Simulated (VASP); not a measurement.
# TlCl3 in VASP: single point with PBEsol

Aim: the single point of TlCl3 with PBEsol.

Everything below comes from runs of VASP 6.6.1. Logs are shortened: lines on timing, memory, paths and dates and some standing lists are left out, and cuts for length are marked.

## (1) The cell of the first run

The cell holds a slab with vacuum, 16 atoms: a = 6.639 Å, b = 6.639 Å, c = 24.288 Å, α = 90.00°, β = 90.00°, γ = 119.91°.

## (2) Single point, PBEsol

File INCAR:

```
SYSTEM = TlCl3
PREC = Accurate
ENCUT = 520
EDIFF = 1E-6
ISMEAR = 0
SIGMA = 0.05
LREAL = Auto
LASPH = .True.
NELM = 100
ALGO = Normal
ISIF = 2
LWAVE = .False.
LCHARG = .False.
LDIPOL = .True.
IDIPOL = 3
DIPOL = 0.5 0.5 0.500
GGA = PS
NBANDS = 82
```

File KPOINTS:

```
Automatic mesh
0
Gamma
  5 5 1
  0 0 0
```

File POSCAR:

```
TlCl3
1.0
    6.6392762378      0.0000000000      0.0000000000
   -3.3103317186      5.7551449048      0.0000000000
    0.0000000000      0.0000000000     24.2881996994
Cl Tl
12 4
Direct
    0.4562401033      0.4562401033      0.3087919275
    0.1723158456      0.8153697379      0.3092054375
    0.8153697379      0.1723158456      0.3092054375
    0.4580791788      0.8150252864      0.4315980136
    0.8150252864      0.4580791788      0.4315980136
    0.1741549211      0.1741549211      0.4320115237
    0.7714376155      0.7714376155      0.5679884763
    0.4875133577      0.1305672501      0.5684019864
    0.1305672501      0.4875133577      0.5684019864
    0.7732766910      0.1302227986      0.6907945625
    0.1302227986      0.7732766910      0.6907945625
    0.4893524333      0.4893524333      0.6912080725
    0.4818902174      0.1485048070      0.3704017256
    0.1485048070      0.4818902174      0.3704017256
    0.7970877296      0.4637023191      0.6295982744
    0.4637023191      0.7970877296      0.6295982744
```

Potentials or basis: VASP PAW PBE potentials, release 64 (Cl, Tl_d).

The run is started by

```sh
> cat potpaw_PBE.64/Cl/POTCAR potpaw_PBE.64/Tl_d/POTCAR > POTCAR
> mpirun -np 1 vasp_std > vasp.out
```

OUTCAR:

```text
SYSTEM = TlCl3
   PREC = Accurate
   ENCUT = 520
   EDIFF = 1E-6
   ISMEAR = 0
   LREAL = Auto
   LASPH = .True.
   NELM = 100
   ISIF = 2
   GGA = PS

 ion  position               nearest neighbor table
   1  0.456  0.456  0.309-  14 2.61  13 2.61
   2  0.172  0.815  0.309-  14 2.61  13 2.61
   3  0.815  0.172  0.309-  13 2.61  14 2.61
   4  0.458  0.815  0.432-  13 2.61  14 2.61
   5  0.815  0.458  0.432-  14 2.61  13 2.61
   6  0.174  0.174  0.432-  13 2.61  14 2.61
   7  0.771  0.771  0.568-  16 2.61  15 2.61
   8  0.488  0.131  0.568-  16 2.61  15 2.61
   9  0.131  0.488  0.568-  15 2.61  16 2.61
  10  0.773  0.130  0.691-  15 2.61  16 2.61
  11  0.130  0.773  0.691-  16 2.61  15 2.61
  12  0.489  0.489  0.691-  15 2.61  16 2.61
  13  0.482  0.149  0.370-   4 2.61   3 2.61   6 2.61   1 2.61   5 2.61   2 2.61  14 3.83  14 3.84
                            14 3.84
  14  0.149  0.482  0.370-   5 2.61   2 2.61   1 2.61   6 2.61   4 2.61   3 2.61  13 3.83  13 3.84
                            13 3.84
  15  0.797  0.464  0.630-   9 2.61  10 2.61  12 2.61   7 2.61   8 2.61  11 2.61  16 3.83  16 3.84
                            16 3.84
  16  0.464  0.797  0.630-   8 2.61  11 2.61  12 2.61   7 2.61   9 2.61  10 2.61  15 3.83  15 3.84
                            15 3.84

  LATTYP: Found a base centered orthorhombic cell.
 ALAT       =     6.6485761248
 B/A-ratio  =     1.7288197119
 C/A-ratio  =     3.6531430555

  Lattice vectors:

 A1 = (   6.6392762378,   0.0000000000,   0.0000000000)
 A2 = (  -3.3103317186,   5.7551449048,   0.0000000000)
 A3 = (   0.0000000000,   0.0000000000,  24.2881996994)

Analysis of symmetry for initial positions (statically):
=====================================================================
 Subroutine PRICEL returns:
 Original cell was already a primitive cell.

 Routine SETGRP: Setting up the symmetry group for a
 base centered orthorhombic supercell.

 Subroutine GETGRP returns: Found  4 space group operations
 (whereof  2 operations were pure point group operations)
 out of a pool of  8 trial point group operations.

The static configuration has the point symmetry C_1h.
 The point group associated with its full space group is C_2h.

Analysis of symmetry for dynamics (positions and initial velocities):
=====================================================================
 Subroutine PRICEL returns:
 Original cell was already a primitive cell.

 Routine SETGRP: Setting up the symmetry group for a
 base centered orthorhombic supercell.

 Subroutine GETGRP returns: Found  4 space group operations
 (whereof  2 operations were pure point group operations)
 out of a pool of  8 trial point group operations.

The dynamic configuration has the point symmetry C_1h.
 The point group associated with its full space group is C_2h.

 Subroutine INISYM returns: Found  4 space group operations
 (whereof  2 operations are pure point group operations),
 and found     1 'primitive' translations

----------------------------------------------------------------------------------------

                                     Primitive cell

  volume of cell :     928.0520

  direct lattice vectors                    reciprocal lattice vectors
     6.639276238  0.000000000  0.000000000     0.150618827  0.086635226  0.000000000
    -3.310331719  5.755144905  0.000000000     0.000000000  0.173757571  0.000000000
     0.000000000  0.000000000 24.288199699     0.000000000  0.000000000  0.041172257

  length of vectors
     6.639276238  6.639276238 24.288199699     0.173757571  0.173757571  0.041172257

  position of ions in fractional coordinates (direct lattice)
     0.456240103  0.456240103  0.308791928
     0.172315846  0.815369738  0.309205437
     0.815369738  0.172315846  0.309205437
     0.458079179  0.815025286  0.431598014
     0.815025286  0.458079179  0.431598014
     0.174154921  0.174154921  0.432011524
[... 8 lines left out ...]
     0.797087730  0.463702319  0.629598274
     0.463702319  0.797087730  0.629598274

  ion indices of the primitive-cell ions
   primitive index   ion index
                 1           1
                 2           2
                 3           3
                 4           4
                 5           5
                 6           6
[... 8 lines left out ...]
                15          15
                16          16

----------------------------------------------------------------------------------------

 KPOINTS: Automatic mesh

Automatic generation of k-mesh.
 Grid dimensions read from file:
 generate k-points for:    5    5    1

 Generating k-lattice:

  Cartesian coordinates                     Fractional coordinates (reciprocal lattice)
     0.030123765  0.017327045  0.000000000     0.200000000  0.000000000  0.000000000
     0.000000000  0.034751514  0.000000000     0.000000000  0.200000000  0.000000000
     0.000000000  0.000000000  0.041172257     0.000000000  0.000000000  1.000000000

  Length of vectors
     0.034751514  0.034751514  0.041172257

  Shift w.r.t. Gamma in fractional coordinates (k-lattice)
     0.000000000  0.000000000  0.000000000

 Subroutine IBZKPT returns following result:
 ===========================================

 Found      9 irreducible k-points:

 Following reciprocal coordinates:
            Coordinates               Weight
  0.000000  0.000000  0.000000      1.000000
  0.200000  0.000000  0.000000      4.000000
  0.400000 -0.000000  0.000000      4.000000
  0.200000  0.200000  0.000000      2.000000
  0.400000  0.200000  0.000000      4.000000
 -0.400000  0.200000  0.000000      4.000000
 -0.200000  0.200000  0.000000      2.000000
  0.400000  0.400000  0.000000      2.000000
 -0.400000  0.400000  0.000000      2.000000
   k-points           NKPTS =      9   k-points in BZ     NKDIM =      9   number of bands    NBANDS=     82
   number of dos      NEDOS =    301   number of ions     NIONS =     16
   total plane-waves  NPLWV = 480000
   dimension x,y,z NGX =    50 NGY =   50 NGZ =  192
   dimension x,y,z NGXF=   100 NGYF=  100 NGZF=  384
   ions per type =              12   4
   NGX,Y,Z   is equivalent  to a cutoff of  12.52, 12.52, 13.14 a.u.
   NGXF,Y,Z  is equivalent  to a cutoff of  25.04, 25.04, 26.28 a.u.
 SYSTEM =  TlCl3
   PREC   = accura    normal or accurate (medium, high low for compatibility)
   ISTART =      0    job   : 0-new  1-cont  2-samecut
   ICHARG =      2    charge: 1-file 2-atom 10-const
   ISPIN  =      1    spin polarized calculation?
   LNONCOLLINEAR =      F non collinear calculations
   LSORBIT =      F    spin-orbit coupling
   LASPH  =      T    aspherical Exc in radial PAW
   ENCUT  =  520.0 eV  38.22 Ry    6.18 a.u.  12.34 12.34 45.16*2*pi/ulx,y,z
   NELM   =    100;   NELMIN=  2; NELMDL= -5     # of ELM steps
   EDIFF  = 0.1E-05   stopping-criterion for ELM
   LREAL  =      T    real-space projection
   EDIFFG = 0.1E-04   stopping-criterion for IOM
   NSW    =      0    number of steps for IOM
   IBRION =     -1    ionic relax: 0-MD 1-quasi-New 2-CG
   NFREE  =      0    steps in history (QN), initial steepest desc. (CG)
   ISIF   =      2    stress and relaxation
   ISYM   =      2    0-nonsym 1-usesym 2-fastsym
   POTIM  = 0.5000    time-step for ionic-motion
   TEBEG  =    0.0;   TEEND  =   0.0 temperature during run
   PSTRESS=    0.0 pullay stress
   NELECT =     136.0000    total number of electrons
   NUPDOWN=      -1.0000    fix difference up-down
   EMIN   =  10.00;   EMAX   =-10.00  energy-range for DOS
   EFERMI =   0.00;   METHOD = LEGACY
   ISMEAR =     0;   SIGMA  =   0.05  broadening in eV -4-tet -1-fermi 0-gaus
   EFERMI_NEDOS =   21; number of points for ismear=-14 and -15
   IALGO  =     38    algorithm
   IMIX   =      4    mixing-type and parameters
     AMIX     =   0.40;   BMIX     =  1.00
     AMIX_MAG =   1.60;   BMIX_MAG =  1.00
  volume/ion in A,a.u.               =      58.00       391.43
  Fermi-wavevector in a.u.,A,eV,Ry     =   0.863105  1.631032 10.135666  0.744950
  Thomas-Fermi vector in A             =   1.981006
   LORBIT       =      0    0 simple, 1 ext, 2 COOP (PROOUT), +10 PAW based schemes
   GGA     = PS    functional components
   LHFCALC =     F    Hartree Fock is set to
   AEXX    =    0.0000 exact exchange contribution
   IVDW    =     0    specifies the selected vdW correction
   LEPSILON=     F    determine dielectric tensor
   LRPA    =     F    only Hartree local field effects (RPA)
 non-spin polarized calculation
 Gauss-broadening in eV      SIGMA  =   0.05
  energy-cutoff  :      520.00
  volume of cell :      928.05
 maximum number of plane-waves:     25091
 NGX is ok and might be reduce to    50
   NGX = 25   NGY = 25   NGZ = 91

 dipolmoment           0.000000      0.000000      0.000000 electrons x Angstroem

 number of electron     136.0000000 magnetization

 dipolmoment           0.000000      0.000000     -0.000002 electrons x Angstroem

 Free energy of the ion-electron system (eV)
  ---------------------------------------------------
  ext. energy  EPLUGINS =         0.00000000
  ---------------------------------------------------
  free energy    TOTEN  =       -45.16614505 eV

  energy without entropy =      -45.16614505  energy(sigma->0) =      -45.16614505

 E-fermi :  -3.9468     XC(G=0):  -4.4729

 val. band max:       -4.1761546186   @ k =   0.0000   0.0000   0.0000
 cond. band min:      -1.7337416380   @ k =   0.0000   0.0000   0.0000
 fundamental gap:      2.4424129806
 Fermi energy:        -3.9467731228

 k-point     1 :       0.0000    0.0000    0.0000
  band No.  band energies     occupation
      1     -17.8353      2.00000
      2     -17.7967      2.00000
      3     -17.2595      2.00000
      4     -17.2568      2.00000
      5     -17.2560      2.00000
      6     -17.2550      2.00000
[... 72 lines left out ...]
     79       3.7468      0.00000
[... 663 lines left out ...]
     79       3.5784      0.00000
     80       3.8319      0.00000
 [bands above 80 left out]

------------------------ aborting loop because EDIFF is reached ----------------------------------------

 vacuum level on the upper side and lower side of the slab       (xc-potential included)        -0.120        -0.120

  FORCE on cell =-STRESS in cart. coord.  units (eV):
  Direction    XX          YY          ZZ          XY          YZ          ZX
  --------------------------------------------------------------------------------------
  -------------------------------------------------------------------------------------
  Total       -0.2586175     -0.2693984     -0.1589338     -0.0093715     -0.0008054     -0.0004659
  in kB       -0.4464740     -0.4650860     -0.2743813     -0.0161788     -0.0013905     -0.0008044
  external PRESSURE =      -0.3953138 kB  Pullay stress =       0.0000000 kB

 VOLUME and BASIS-vectors are now :
 -----------------------------------------------------------------------------
  energy-cutoff  :      520.00
  volume of cell :      928.05
      direct lattice vectors                 reciprocal lattice vectors
     6.639276238  0.000000000  0.000000000     0.150618827  0.086635226  0.000000000
    -3.310331719  5.755144905  0.000000000     0.000000000  0.173757571  0.000000000
     0.000000000  0.000000000 24.288199699     0.000000000  0.000000000  0.041172257

 POSITION                                       TOTAL-FORCE (eV/Angst)
 -----------------------------------------------------------------------------------
      1.51880      2.62573      7.50000         0.000354      0.000611      0.003638
     -1.55509      4.69257      7.51004         0.002947     -0.001406     -0.002554
      4.84304      0.99170      7.51004        -0.002688      0.001853     -0.002554
      0.34331      4.69059     10.48274         0.000528     -0.000143      0.001102
      3.89478      2.63631     10.48274        -0.000387      0.000386      0.001102
      0.57975      1.00229     10.49278         0.000183      0.000316     -0.000196
[... 8 lines left out ...]
      3.75708      2.66867     15.29181         0.000811      0.000333      0.001655
      0.44002      4.58736     15.29181        -0.000116      0.000869      0.001655
 -----------------------------------------------------------------------------------
    total drift:                               -0.000009     -0.000016     -0.000076

  FREE ENERGIE OF THE ION-ELECTRON SYSTEM (eV)
  ---------------------------------------------------
  free  energy   TOTEN  =       -45.1661450456 eV

  energy  without entropy=      -45.1661450456  energy(sigma->0) =      -45.16614505

 vacuum level on the upper side and lower side of the slab         3.806         3.806
```

Run time: 25 min. Hardware: 1 thread of Intel Xeon Platinum 8488C (Sapphire Rapids), shared host; peak memory 1.1 GiB.

What came out:

```
Free energy            : -45.1661 eV
Largest force          : 0.004 eV/Å
Band gap on the k mesh : 2.44 eV
```

Forces in eV/Å, atoms in the order of the input:
```
Cl   0.000  0.001  0.004
Cl   0.003 -0.001 -0.003
Cl  -0.003  0.002 -0.003
Cl   0.001  0.000  0.001
Cl   0.000  0.000  0.001
Cl   0.000  0.000  0.000
Cl   0.000  0.000  0.000
Cl  -0.001  0.000 -0.001
Cl   0.000  0.000 -0.001
Cl  -0.003  0.001  0.003
Cl   0.003 -0.002  0.003
Cl   0.000 -0.001 -0.004
Tl   0.000 -0.001 -0.002
Tl  -0.001  0.000 -0.002
Tl   0.001  0.000  0.002
Tl   0.000  0.001  0.002
```

Levels at points of the mesh, in eV from the valence-band top:
```csv
k point,band 65,band 66,band 67,band 68,band 69,band 70,band 71,band 72
"(0.00, 0.00, 0.00)",-0.03,-0.03,-0.01,0.00,2.44,2.74,2.95,2.95
```

Caveat: the PAW data sets were made with another functional, which shifts forces and pressure a little; spin-orbit coupling is left out, which moves the levels of the heavy elements.
